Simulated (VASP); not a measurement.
# TiHg: single point with LDA

The system is TiHg.

```
Ti Hg
1.0
     2.98880    0.00000    0.00000
     0.00000    2.98880    0.00000
     0.00000    0.00000    4.01388
Ti Hg
1 1
Direct
  0.50000 0.50000 0.50000
  0.00000 0.00000 0.00000
```

| Quantity | Value |
| --- | --- |
| Program | VASP 6.6.1 |
| Task | single point |
| Functional | LDA |
| Potentials or basis | VASP PAW LDA potentials, release 64 (Ti_sv, Hg) |
| Cutoff | 520 eV |
| k mesh | 14 × 14 × 10 |
| Occupations | fermi-dirac, width 0.08 eV |
| Spin | no spin polarisation |
| Dipole correction | no |
| Further INCAR settings | ALGO = Normal; EDIFF = 1e-06; NBANDS = 19 |

```yaml
Pressure: -3.5 GPa
Band_gap_on_the_k_mesh: zero (bands 12 and 13 overlap by 1.15 eV)
```

Stress tensor (GPa, compression positive):
```
-3.77  0.00  0.00
 0.00 -3.77  0.00
 0.00  0.00 -2.99
```

Levels at points of the mesh, in eV from the Fermi level:
```csv
k point,band 10,band 11,band 12,band 13,band 14,band 15
"(0.00, 0.00, 0.00)",-6.57,-0.47,-0.30,1.28,1.99,1.99
"(0.50, 0.00, 0.00)",-3.84,-3.48,-1.10,-0.45,1.15,1.77
"(0.50, 0.50, 0.00)",-2.15,0.29,0.29,1.23,1.23,1.42
"(0.00, 0.00, 0.50)",-6.48,-4.70,-0.76,0.74,1.21,1.21
"(0.50, 0.00, 0.50)",-3.63,-1.75,-0.73,-0.26,1.65,2.00
"(0.50, 0.50, 0.50)",-2.14,-1.76,-1.76,1.33,1.63,3.27
```

It took 48 s on 1 thread of Intel(R) Xeon(R) Platinum 8488C (Sapphire Rapids), on a shared host, peak memory 0.25 GiB.

Caveat: the cell stands under tension; spin-orbit coupling is left out, which moves the levels of the heavy elements.
